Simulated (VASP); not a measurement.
# Al47P48 (a cell with a defect) in VASP: single point with PBEsol

Aim: the single point of Al47P48 (a cell with a defect) with PBEsol.

Everything below comes from runs of VASP 6.6.1. Logs are shortened: lines on timing, memory, paths and dates and some standing lists are left out, and cuts for length are marked.

### Step 1. The cell of the first run

The cell holds a defect, 95 atoms: a = 11.585 Å, b = 13.377 Å, c = 12.676 Å, α = 90.00°, β = 90.00°, γ = 90.00°.

### Step 2. Single point, PBEsol

INCAR reads:

```
SYSTEM = Al47P48
PREC = Accurate
ENCUT = 400
EDIFF = 1E-6
ISMEAR = -1
SIGMA = 0.05
LREAL = Auto
LASPH = .TRUE.
NELM = 120
ALGO = Normal
ISIF = 2
LWAVE = .FALSE.
LCHARG = .FALSE.
GGA = PS
NELECT = 384.0
ISYM = 0
NBANDS = 244
GGA_COMPAT = .FALSE.
```

KPOINTS reads:

```
Automatic mesh
0
Gamma
  1 1 1
  0.25 0.25 0.25
```

POSCAR reads:

```
Al47P48
1.0
   11.5850040000      0.0000000000      0.0000000000
    0.0000000000     13.3772120000      0.0000000000
    0.0000000000      0.0000000000     12.6759800000
Al P
47 48
Direct
    0.9999120000      0.1674490000      0.0002320000
    0.9996330000      0.1684450000      0.4981890000
    0.3334840000      0.1678900000      0.0012800000
    0.3325790000      0.1756420000      0.4957190000
    0.1674020000      0.4159670000      0.0012460000
    0.1754080000      0.4109710000      0.4958910000
    0.9998610000      0.6653240000      0.0000520000
    0.9999620000      0.6632870000      0.4990090000
    0.6660450000      0.1678770000      0.0012950000
    0.6668670000      0.1762670000      0.4959600000
    0.4995440000      0.4164470000      0.0024940000
    0.3340060000      0.6656760000      0.0011920000
    0.3427130000      0.6622230000      0.4960350000
    0.1667200000      0.9168410000      0.0002410000
    0.1665220000      0.9166060000      0.4996000000
    0.8320100000      0.4161210000      0.0013520000
    0.8234360000      0.4112130000      0.4960340000
    0.6657700000      0.6657260000      0.0011880000
    0.6572370000      0.6626090000      0.4960670000
    0.4997960000      0.9171080000      0.0000810000
    0.4997000000      0.9181180000      0.4985480000
    0.8327530000      0.9167600000      0.0002030000
    0.8332180000      0.9168860000      0.4996240000
    0.1668650000      0.0841570000      0.2514430000
    0.1678450000      0.0850010000      0.7487180000
    0.9996020000      0.3346340000      0.2524670000
    0.9996400000      0.3351540000      0.7482320000
    0.4994500000      0.0842050000      0.2520670000
    0.4995890000      0.0854540000      0.7475950000
    0.3338570000      0.3341390000      0.2607060000
    0.3417280000      0.3380020000      0.7476320000
    0.1669280000      0.5825760000      0.2520920000
    0.1682160000      0.5819210000      0.7473750000
    0.9995730000      0.8326650000      0.2505300000
    0.9996030000      0.8326530000      0.7492220000
    0.8319690000      0.0842950000      0.2513950000
    0.8312000000      0.0849780000      0.7490200000
    0.6651360000      0.3341070000      0.2608190000
    0.6574160000      0.3380610000      0.7481780000
    0.4994470000      0.5821150000      0.2602740000
    0.4995180000      0.5740990000      0.7481420000
    0.3333300000      0.8322240000      0.2512360000
    0.3336290000      0.8313120000      0.7487740000
    0.8318790000      0.5824360000      0.2521520000
    0.8308810000      0.5819110000      0.7473110000
    0.6660570000      0.8322960000      0.2513790000
    0.6655410000      0.8313670000      0.7486000000
    0.9995670000      0.1672190000      0.1879350000
    0.9995830000      0.1669800000      0.6870070000
    0.3330950000      0.1680440000      0.1885090000
    0.3330640000      0.1688970000      0.6857920000
    0.1675290000      0.4159570000      0.1884440000
    0.1682360000      0.4152360000      0.6859150000
    0.9994420000      0.6657660000      0.1878370000
    0.9996630000      0.6657840000      0.6873170000
    0.6658560000      0.1680630000      0.1885040000
    0.6663240000      0.1690040000      0.6859960000
    0.4995870000      0.4165880000      0.1887710000
    0.4998700000      0.4166850000      0.6727530000
    0.3339480000      0.6656960000      0.1883680000
    0.3352590000      0.6654750000      0.6859640000
    0.1665430000      0.9167920000      0.1879470000
    0.1666710000      0.9168640000      0.6878590000
    0.8317080000      0.4158390000      0.1885320000
    0.8310380000      0.4151900000      0.6860460000
    0.6652010000      0.6657800000      0.1883530000
    0.6640530000      0.6655140000      0.6860010000
    0.4997840000      0.9169970000      0.1878080000
    0.4996490000      0.9172360000      0.6871650000
    0.8328880000      0.9169210000      0.1879610000
    0.8327120000      0.9169120000      0.6878820000
    0.1667050000      0.0832990000      0.4386340000
    0.1666770000      0.0835670000      0.9372120000
    0.9993210000      0.3357410000      0.4392980000
    0.9995520000      0.3339500000      0.9369500000
    0.4997750000      0.0852160000      0.4389850000
    0.4996970000      0.0837010000      0.9365490000
    0.3485490000      0.3404250000      0.4433200000
    0.3330620000      0.3333160000      0.9368850000
    0.1685650000      0.5819760000      0.4390780000
    0.1669460000      0.5828580000      0.9363940000
    0.9997670000      0.8316070000      0.4382240000
    0.9997160000      0.8328230000      0.9375430000
    0.8323420000      0.0835360000      0.4386250000
    0.8328290000      0.0835920000      0.9374550000
    0.6497820000      0.3411490000      0.4434410000
    0.6661260000      0.3333870000      0.9372110000
    0.5000920000      0.5685840000      0.4429600000
    0.4998190000      0.5830810000      0.9371950000
    0.3327630000      0.8325930000      0.4385640000
    0.3331120000      0.8328580000      0.9372870000
    0.8309730000      0.5821420000      0.4390830000
    0.8326430000      0.5829300000      0.9363240000
    0.6667940000      0.8329070000      0.4386440000
    0.6662270000      0.8328520000      0.9371230000
```

Potentials or basis: VASP PAW PBE potentials, release 64 (Al, P).

On the command line:

```sh
$ cat potpaw_PBE.64/Al/POTCAR potpaw_PBE.64/P/POTCAR > POTCAR
$ mpirun -np 1 vasp_std > vasp.out
```

OUTCAR:

```text
SYSTEM = Al47P48
   PREC = Accurate
   ENCUT = 400
   EDIFF = 1E-6
   ISMEAR = -1
   LREAL = Auto
   LASPH = .TRUE.
   NELM = 120
   ISIF = 2
   GGA = PS
   NELECT = 384.0
   ISYM = 0

 ion  position               nearest neighbor table
   1  1.000  0.167  0.000-  75 2.37  73 2.37  85 2.37  48 2.38
   2  1.000  0.168  0.498-  74 2.36  72 2.37  84 2.37  49 2.39
   3  0.333  0.168  0.001-  79 2.36  50 2.37  77 2.38  73 2.38
   4  0.333  0.176  0.496-  78 2.31  76 2.39  72 2.40  51 2.41
   5  0.167  0.416  0.001-  79 2.36  52 2.37  75 2.38  81 2.38
   6  0.175  0.411  0.496-  78 2.31  74 2.39  80 2.40  53 2.41
[... 75 lines left out ...]
  82  1.000  0.832  0.438-  23 2.37  15 2.37  34 2.38   8 2.38
  83  1.000  0.833  0.938-  22 2.37  14 2.37   7 2.38  35 2.39
  84  0.832  0.084  0.439-  23 2.36   2 2.37  36 2.37  10 2.40
  85  0.833  0.084  0.937-  22 2.37   1 2.37   9 2.38  37 2.39
  86  0.650  0.341  0.443-  10 2.31  17 2.32  38 2.32
  87  0.666  0.333  0.937-   9 2.36  16 2.36  11 2.38  39 2.40
  88  0.500  0.569  0.443-  13 2.31  19 2.31  40 2.32
  89  0.500  0.583  0.937-  12 2.36  18 2.36  11 2.38  41 2.40
  90  0.333  0.833  0.439-  15 2.36  21 2.37  42 2.37  13 2.40
  91  0.333  0.833  0.937-  14 2.37  20 2.37  12 2.38  43 2.39
  92  0.831  0.582  0.439-   8 2.36  44 2.37  19 2.39  17 2.40
  93  0.833  0.583  0.936-   7 2.37  18 2.37  16 2.38  45 2.40
  94  0.667  0.833  0.439-  23 2.36  21 2.37  46 2.37  19 2.39
  95  0.666  0.833  0.937-  22 2.37  20 2.37  18 2.38  47 2.39

IMPORTANT INFORMATION: All symmetrisations will be switched off!
NOSYMM: (Re-)initialisation of all symmetry stuff for point group C_1.

----------------------------------------------------------------------------------------

                                     Primitive cell

  volume of cell :    1964.4607

  direct lattice vectors                    reciprocal lattice vectors
    11.585004000  0.000000000  0.000000000     0.086318486  0.000000000  0.000000000
     0.000000000 13.377212000  0.000000000     0.000000000  0.074753992  0.000000000
     0.000000000  0.000000000 12.675980000     0.000000000  0.000000000  0.078889364

  length of vectors
    11.585004000 13.377212000 12.675980000     0.086318486  0.074753992  0.078889364

  position of ions in fractional coordinates (direct lattice)
     0.999912000  0.167449000  0.000232000
     0.999633000  0.168445000  0.498189000
     0.333484000  0.167890000  0.001280000
     0.332579000  0.175642000  0.495719000
     0.167402000  0.415967000  0.001246000
     0.175408000  0.410971000  0.495891000
[... 87 lines left out ...]
     0.666794000  0.832907000  0.438644000
     0.666227000  0.832852000  0.937123000

  ion indices of the primitive-cell ions
[... 153 lines left out ...]
   ISIF   =      2    stress and relaxation
   ISYM   =      0    0-nonsym 1-usesym 2-fastsym
   POTIM  = 0.5000    time-step for ionic-motion
   TEBEG  =    0.0;   TEEND  =   0.0 temperature during run
   PSTRESS=    0.0 pullay stress
   NELECT =     384.0000    total number of electrons
   NUPDOWN=      -1.0000    fix difference up-down
   EMIN   =  10.00;   EMAX   =-10.00  energy-range for DOS
   EFERMI =   0.00;   METHOD = LEGACY
   ISMEAR =    -1;   SIGMA  =   0.05  broadening in eV -4-tet -1-fermi 0-gaus
   EFERMI_NEDOS =   21; number of points for ismear=-14 and -15
   IALGO  =     38    algorithm
   IMIX   =      4    mixing-type and parameters
     AMIX     =   0.40;   BMIX     =  1.00
     AMIX_MAG =   1.60;   BMIX_MAG =  1.00
  volume/ion in A,a.u.               =      20.68       139.55
  Fermi-wavevector in a.u.,A,eV,Ry     =   0.950103  1.795435 12.281927  0.902696
  Thomas-Fermi vector in A             =   2.078449
   LORBIT       =      0    0 simple, 1 ext, 2 COOP (PROOUT), +10 PAW based schemes
   GGA     = PS    functional components
   LHFCALC =     F    Hartree Fock is set to
   AEXX    =    0.0000 exact exchange contribution
   IVDW    =     0    specifies the selected vdW correction
   LEPSILON=     F    determine dielectric tensor
   LRPA    =     F    only Hartree local field effects (RPA)
 non-spin polarized calculation
  energy-cutoff  :      400.00
  volume of cell :     1964.46
 maximum number of plane-waves:     35689
 NGX is ok and might be reduce to    80
   NGX = 37   NGY = 43   NGZ = 41

 number of electron     383.9999976 magnetization

 Free energy of the ion-electron system (eV)
  ---------------------------------------------------
  ext. energy  EPLUGINS =         0.00000000
  ---------------------------------------------------
  free energy    TOTEN  =      -503.89722175 eV

  energy without entropy =     -503.89721967  energy(sigma->0) =     -503.89722071

 E-fermi :   5.7145     XC(G=0):  -9.3353

 val. band max:        5.0005146954   @ k =   0.2500   0.2500   0.2500
 cond. band min:       6.4259382346   @ k =   0.2500  -0.2500  -0.2500
 fundamental gap:      1.4254235392
 Fermi energy:         5.7145487426

 k-point     1 :       0.2500    0.2500    0.2500
  band No.  band energies     occupation
      1      -7.0262      2.00000
      2      -6.7079      2.00000
      3      -6.6720      2.00000
      4      -6.6189      2.00000
      5      -6.3541      2.00000
      6      -6.3217      2.00000
[... 817 lines left out ...]
    203       7.0833      0.00000
    204       7.1538      0.00000
 [bands above 204 left out]

------------------------ aborting loop because EDIFF is reached ----------------------------------------

  FORCE on cell =-STRESS in cart. coord.  units (eV):
  Direction    XX          YY          ZZ          XY          YZ          ZX
  --------------------------------------------------------------------------------------
  -------------------------------------------------------------------------------------
  Total       18.6509140     20.0754779     20.8354988     -0.2398368     -0.0360438      0.0502839
  in kB       15.2113360     16.3731836     16.9930424     -0.1956064     -0.0293967      0.0410106
  external PRESSURE =      16.1925206 kB  Pullay stress =       0.0000000 kB

 VOLUME and BASIS-vectors are now :
 -----------------------------------------------------------------------------
  energy-cutoff  :      400.00
  volume of cell :     1964.46
      direct lattice vectors                 reciprocal lattice vectors
    11.585004000  0.000000000  0.000000000     0.086318486  0.000000000  0.000000000
     0.000000000 13.377212000  0.000000000     0.000000000  0.074753992  0.000000000
     0.000000000  0.000000000 12.675980000     0.000000000  0.000000000  0.078889364

 POSITION                                       TOTAL-FORCE (eV/Angst)
 -----------------------------------------------------------------------------------
     11.58398      2.24000      0.00294        -0.013517     -0.004588      0.000041
     11.58075      2.25332      6.31503        -0.006475     -0.012376      0.003807
      3.86341      2.24590      0.01623        -0.009273     -0.010094     -0.003677
      3.85293      2.34960      6.28372        -0.016617     -0.008165      0.010350
      1.93935      5.56448      0.01579        -0.017745      0.006748     -0.004508
      2.03210      5.49765      6.28590        -0.024380      0.004348      0.001447
[... 87 lines left out ...]
      7.72481     11.14197      5.56024         0.004082     -0.001492     -0.004418
      7.71824     11.14124     11.87895         0.012783      0.004060      0.001846
 -----------------------------------------------------------------------------------
    total drift:                               -0.001444      0.001404      0.021935

  FREE ENERGIE OF THE ION-ELECTRON SYSTEM (eV)
  ---------------------------------------------------
  free  energy   TOTEN  =      -503.8972217478 eV

  energy  without entropy=     -503.8972196710  energy(sigma->0) =     -503.89722071
```

Wall time 84 min (1 thread of Intel Xeon 8259CL, shared host); peak memory 1.6 GiB.

Results:

```yaml
Free_energy: -503.8972 eV
Largest_force: 0.036 eV/Å
```

Forces in eV/Å, atoms in the order of the input:
```
Al  -0.014 -0.005  0.000
Al  -0.006 -0.012  0.004
Al  -0.009 -0.010 -0.004
Al  -0.017 -0.008  0.010
Al  -0.018  0.007 -0.005
Al  -0.024  0.004  0.001
Al  -0.008 -0.010 -0.005
Al  -0.019 -0.003  0.000
Al  -0.008 -0.009 -0.002
Al  -0.009 -0.008 -0.004
Al  -0.003  0.005  0.014
Al  -0.008 -0.004 -0.002
Al  -0.016  0.007  0.000
Al  -0.007 -0.005 -0.006
Al  -0.005  0.001  0.001
Al  -0.002  0.002 -0.005
Al   0.010 -0.004 -0.005
Al  -0.012 -0.004 -0.003
Al  -0.003  0.002  0.001
Al  -0.009  0.008 -0.002
Al  -0.004  0.007  0.007
Al  -0.007 -0.003 -0.003
Al  -0.013 -0.007  0.002
Al   0.010 -0.001 -0.006
Al   0.017 -0.001  0.009
Al   0.006 -0.002 -0.009
Al   0.004 -0.003  0.002
Al   0.007 -0.005 -0.001
Al   0.010 -0.006 -0.004
Al   0.005 -0.014 -0.011
Al   0.014  0.004  0.024
Al   0.007 -0.004  0.000
Al   0.006 -0.002 -0.006
Al   0.011 -0.003 -0.001
Al   0.009  0.002  0.003
Al   0.014 -0.003 -0.002
Al   0.012 -0.001  0.001
Al   0.008 -0.008 -0.010
Al   0.018 -0.006  0.013
Al   0.016  0.008 -0.011
Al   0.014  0.012  0.010
Al   0.004 -0.002  0.001
Al   0.009 -0.005  0.001
Al   0.015  0.003 -0.005
Al   0.018 -0.001 -0.004
Al   0.011 -0.006 -0.007
Al   0.012 -0.007  0.008
P   -0.007  0.000 -0.001
P   -0.010  0.003 -0.001
P   -0.003  0.003 -0.003
P   -0.017 -0.002 -0.001
P   -0.003 -0.002  0.005
P   -0.010 -0.001  0.003
P   -0.003  0.005  0.006
P   -0.009  0.004  0.011
P   -0.003  0.007  0.000
P   -0.007  0.003  0.000
P   -0.007  0.001 -0.005
P   -0.023 -0.006 -0.027
P   -0.003  0.006  0.004
P   -0.007  0.006  0.007
P   -0.008  0.006  0.009
P   -0.007 -0.001 -0.001
P   -0.014  0.001  0.003
P   -0.008 -0.001  0.004
P   -0.014  0.003  0.009
P   -0.012  0.004  0.004
P   -0.012 -0.002  0.004
P   -0.011  0.001 -0.002
P   -0.011  0.002  0.005
P   -0.006  0.003 -0.001
P    0.014  0.002  0.002
P    0.007  0.004  0.003
P    0.007  0.011  0.001
P    0.012  0.002  0.003
P    0.009 -0.001  0.000
P    0.007  0.002 -0.001
P    0.020  0.027 -0.003
P    0.011  0.002 -0.009
P    0.012  0.002 -0.006
P    0.004  0.001 -0.001
P    0.000  0.001 -0.006
P    0.005  0.004  0.000
P    0.001  0.008  0.000
P    0.004  0.003 -0.001
P    0.006 -0.005  0.006
P    0.006  0.004 -0.004
P   -0.008 -0.016  0.005
P    0.004 -0.001 -0.005
P    0.007  0.002 -0.007
P    0.006  0.002 -0.004
P    0.013  0.003  0.003
P    0.005 -0.001  0.003
P    0.004 -0.001 -0.004
P    0.013  0.004  0.002
```

Caveat: the cell carries a net charge on a neutralising background, which shifts energy and pressure; the cell is charged against a uniform background, so pressure and absolute levels hang on convention; the PAW data sets were made with another functional, which shifts forces and pressure a little.
